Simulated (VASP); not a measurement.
Runs of VASP 6.6.1 on OC. The cell holds a molecule in a box, 2 atoms: a = 12.000 Å, b = 12.500 Å, c = 13.000 Å, α = 90.00°, β = 90.00°, γ = 90.00°. 

```csv
level,potentials or basis,gap on the mesh (eV),largest force (eV/Å)
PBE+D3(BJ),"VASP PAW PBE potentials, release 64 (O_h, C_h)",6.98,0.04
PBE,"VASP PAW PBE potentials, release 64 (O_h, C_h)",6.98,0.04
LDA,"VASP PAW LDA potentials, release 64 (O_h, C_h)",6.82,0.90
RPBE,"VASP PAW PBE potentials, release 64 (O_h, C_h)",(a),0.55
```

Alike in all rows: task single point; no spin polarisation; cell as given; k mesh 1 × 1 × 1; cutoff (eV) 1000; smearing gaussian 0.01 eV.

**Question.** Fill in the values left out.

**Answer.** (a) 7.04.

Caveats: the PAW data sets were made with another functional, which shifts forces and pressure a little (at least some runs).

Run times: 4 timed runs behind this (inputs of 2 atoms) took 5 to 6.8 min of wall time each, on one MPI rank of various AMD EPYC and Intel Xeon processors. The hosts were shared with other jobs, which can slow a run.
